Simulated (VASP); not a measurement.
# Sb3Se (Pm-3m) in VASP: single point with PBE

Aim: the single point of Sb3Se with PBE.

Program: VASP 6.6.1. These are calculated values, not measurements. Logs are shortened: lines on timing, memory, paths and dates and some standing lists are left out, and cuts for length are marked.

### 1 The cell of the first run

It takes space group Pm-3m (No. 221, cubic). Conventional cell: a = 4.688 Å, b = 4.688 Å, c = 4.688 Å, α = 90.00°, β = 90.00°, γ = 90.00°. Within 4.4 Å of Sb (site symmetry 4/mmm) lie 8 Sb at 3.31 Å and 4 Se at 3.31 Å. Within 4.4 Å of Sb (site symmetry 4/mmm) lie 8 Sb at 3.31 Å and 4 Se at 3.31 Å. Within 4.4 Å of Se (site symmetry m-3m) lie 12 Sb at 3.31 Å.

### 2 Single point, PBE

INCAR reads:

```
SYSTEM = Sb3Se
PREC = Accurate ; ENCUT = 500
EDIFF = 1E-6 ; ISMEAR = 0
SIGMA = 0.1 ; LREAL = .FALSE.
LASPH = .TRUE. ; NELM = 120
ALGO = Normal ; ISIF = 2
LWAVE = .FALSE. ; LCHARG = .TRUE.
GGA = PE ; LELF = .TRUE.
LVHAR = .TRUE. ; NBANDS = 31
GGA_COMPAT = .FALSE.
```

KPOINTS reads:

```
regular mesh
0
G
  6 6 4
  0 0 0
```

POSCAR reads:

```
Sb3Se
1.0
   -4.6878718071      0.0000000000      0.0000000000
    0.0000000000      0.0000000000     -4.6878718071
    0.0000000000     -9.3757436142      0.0000000000
Sb Se
6 2
Direct
    1.0000000000      0.5000000000      0.7500000000
    1.0000000000      0.5000000000      0.2500000000
    0.5000000000      0.5000000000      1.0000000000
    0.5000000000      0.5000000000      0.5000000000
    0.5000000000      1.0000000000      0.7500000000
    0.5000000000      1.0000000000      0.2500000000
    1.0000000000      0.0000000000      0.5000000000
    1.0000000000      1.0000000000      0.0000000000
```

Potentials or basis: VASP PAW PBE potentials, release 64 (Sb, Se).

Launch:

```sh
$ cat potpaw_PBE.64/Sb/POTCAR potpaw_PBE.64/Se/POTCAR > POTCAR
$ mpirun -np 1 vasp_std > vasp.out
```

OUTCAR:

```text
SYSTEM = Sb3Se
   PREC = Accurate
   ENCUT = 500
   EDIFF = 1E-6
   ISMEAR = 0
   LREAL = .FALSE.
   LASPH = .TRUE.
   NELM = 120
   ISIF = 2
   GGA = PE

 ion  position               nearest neighbor table
   1  0.000  0.500  0.750-   3 3.31   4 3.31   5 3.31   5 3.31   3 3.31   4 3.31   5 3.31   5 3.31

   2  0.000  0.500  0.250-   3 3.31   4 3.31   6 3.31   6 3.31   3 3.31   4 3.31   6 3.31   6 3.31

   3  0.500  0.500  0.000-   1 3.31   2 3.31   5 3.31   6 3.31   5 3.31   6 3.31   1 3.31   2 3.31

   4  0.500  0.500  0.500-   1 3.31   2 3.31   5 3.31   6 3.31   5 3.31   6 3.31   1 3.31   2 3.31

   5  0.500  0.000  0.750-   1 3.31   3 3.31   4 3.31   1 3.31   3 3.31   4 3.31   1 3.31   1 3.31

   6  0.500  0.000  0.250-   2 3.31   3 3.31   4 3.31   2 3.31   3 3.31   4 3.31   2 3.31   2 3.31

   7  0.000  0.000  0.500-
   8  0.000  0.000  0.000-

  LATTYP: Found a simple tetragonal cell.
 ALAT       =     4.6878718071
 C/A-ratio  =     2.0000000000

  Lattice vectors:

 A1 = (  -4.6878718071,   0.0000000000,   0.0000000000)
 A2 = (   0.0000000000,   0.0000000000,  -4.6878718071)
 A3 = (   0.0000000000,  -9.3757436142,   0.0000000000)

Analysis of symmetry for initial positions (statically):
=====================================================================
 Subroutine PRICEL returns following result:

  LATTYP: Found a simple cubic cell.
 ALAT       =     4.6878718071

  Lattice vectors:

 A1 = (  -4.6878718071,   0.0000000000,   0.0000000000)
 A2 = (   0.0000000000,   0.0000000000,  -4.6878718071)
 A3 = (   0.0000000000,  -4.6878718071,   0.0000000000)

   2 primitive cells build up your supercell.

 Routine SETGRP: Setting up the symmetry group for a
 simple tetragonal supercell.

 Subroutine GETGRP returns: Found 16 space group operations
 (whereof 16 operations were pure point group operations)
 out of a pool of 16 trial point group operations.

The static configuration has the point symmetry D_4h.

Analysis of symmetry for dynamics (positions and initial velocities):
=====================================================================
 Subroutine PRICEL returns following result:

  LATTYP: Found a simple cubic cell.
 ALAT       =     4.6878718071

[... 119 lines left out ...]
   EDIFF  = 0.1E-05   stopping-criterion for ELM
   LREAL  =      F    real-space projection
   EDIFFG = 0.1E-04   stopping-criterion for IOM
   NSW    =      0    number of steps for IOM
   IBRION =     -1    ionic relax: 0-MD 1-quasi-New 2-CG
   NFREE  =      0    steps in history (QN), initial steepest desc. (CG)
   ISIF   =      2    stress and relaxation
   ISYM   =      2    0-nonsym 1-usesym 2-fastsym
   POTIM  = 0.5000    time-step for ionic-motion
   TEBEG  =    0.0;   TEEND  =   0.0 temperature during run
   PSTRESS=    0.0 pullay stress
   NELECT =      42.0000    total number of electrons
   NUPDOWN=      -1.0000    fix difference up-down
   EMIN   =  10.00;   EMAX   =-10.00  energy-range for DOS
   EFERMI =   0.00;   METHOD = LEGACY
   ISMEAR =     0;   SIGMA  =   0.10  broadening in eV -4-tet -1-fermi 0-gaus
   EFERMI_NEDOS =   21; number of points for ismear=-14 and -15
   IALGO  =     38    algorithm
   IMIX   =      4    mixing-type and parameters
     AMIX     =   0.40;   BMIX     =  1.00
     AMIX_MAG =   1.60;   BMIX_MAG =  1.00
  volume/ion in A,a.u.               =      25.76       173.81
  Fermi-wavevector in a.u.,A,eV,Ry     =   0.963471  1.820697 12.629980  0.928277
  Thomas-Fermi vector in A             =   2.093020
   LORBIT       =      0    0 simple, 1 ext, 2 COOP (PROOUT), +10 PAW based schemes
   GGA     = PE    functional components
   LHFCALC =     F    Hartree Fock is set to
   AEXX    =    0.0000 exact exchange contribution
   IVDW    =     0    specifies the selected vdW correction
   LEPSILON=     F    determine dielectric tensor
   LRPA    =     F    only Hartree local field effects (RPA)
 non-spin polarized calculation
 Gauss-broadening in eV      SIGMA  =   0.10
  energy-cutoff  :      500.00
  volume of cell :      206.04
 maximum number of plane-waves:      5259
 NGX is ok and might be reduce to    36

 number of electron      41.9999998 magnetization

 Free energy of the ion-electron system (eV)
  ---------------------------------------------------
  ext. energy  EPLUGINS =         0.00000000
  ---------------------------------------------------
  free energy    TOTEN  =       -29.02466051 eV

  energy without entropy =      -28.96915910  energy(sigma->0) =      -28.99690981

 E-fermi :   7.7192     XC(G=0): -10.2140

 val. band max:        7.7026367558   @ k =   0.3333   0.1667   0.0000
 cond. band min:       7.7308075929   @ k =   0.5000   0.3333   0.0000
 fundamental gap:      0.0281708370
 Fermi energy:         7.7191501539

 k-point     1 :       0.0000    0.0000    0.0000
  band No.  band energies     occupation
      1      -6.3699      2.00000
      2      -5.7136      2.00000
      3      -3.6574      2.00000
      4      -2.8566      2.00000
      5      -1.3219      2.00000
      6       0.3211      2.00000
[... 805 lines left out ...]
     30      10.4342      0.00000
     31      10.6039      0.00000

 [... further k-points ...]

------------------------ aborting loop because EDIFF is reached ----------------------------------------

  FORCE on cell =-STRESS in cart. coord.  units (eV):
  Direction    XX          YY          ZZ          XY          YZ          ZX
  --------------------------------------------------------------------------------------
  -------------------------------------------------------------------------------------
  Total        0.1836396     -0.7233883      0.1836396      0.0000000      0.0000000      0.0000000
  in kB        1.4279719     -5.6250306      1.4279719      0.0000000      0.0000000      0.0000000
  external PRESSURE =      -0.9230289 kB  Pullay stress =       0.0000000 kB

 VOLUME and BASIS-vectors are now :
 -----------------------------------------------------------------------------
  energy-cutoff  :      500.00
  volume of cell :      206.04
      direct lattice vectors                 reciprocal lattice vectors
    -4.687871807  0.000000000  0.000000000    -0.213316413  0.000000000  0.000000000
     0.000000000  0.000000000 -4.687871807     0.000000000  0.000000000 -0.213316413
     0.000000000 -9.375743614  0.000000000     0.000000000 -0.106658207  0.000000000

 POSITION                                       TOTAL-FORCE (eV/Angst)
 -----------------------------------------------------------------------------------
      0.00000     -7.03181     -2.34394        -0.000000      0.000000      0.000000
      0.00000     -2.34394     -2.34394        -0.000000      0.000000      0.000000
     -2.34394      0.00000     -2.34394         0.000000     -0.000000     -0.000000
     -2.34394     -4.68787     -2.34394         0.000000     -0.000000     -0.000000
     -2.34394     -7.03181      0.00000        -0.000000      0.000000      0.000000
     -2.34394     -2.34394      0.00000        -0.000000      0.000000      0.000000
      0.00000     -4.68787      0.00000        -0.000000      0.000000      0.000000
      0.00000      0.00000      0.00000        -0.000000      0.000000      0.000000
 -----------------------------------------------------------------------------------
    total drift:                                0.000000     -0.000000      0.000000

  FREE ENERGIE OF THE ION-ELECTRON SYSTEM (eV)
  ---------------------------------------------------
  free  energy   TOTEN  =       -29.0246605147 eV

  energy  without entropy=      -28.9691591035  energy(sigma->0) =      -28.99690981
```

Wall time 2.4 min (1 thread of Intel Xeon (Emerald Rapids), shared host); peak memory 0.37 GiB.

Results:

```
Free energy            : -29.0247 eV
Pressure               : -0.1 GPa
Band gap on the k mesh : zero (bands 21 and 22 overlap by 2.60 eV)
```

Caveat: spin-orbit coupling is left out, which moves the levels of the heavy elements.

The gap in the log of VASP goes by the Fermi energy; the results here count the filled bands.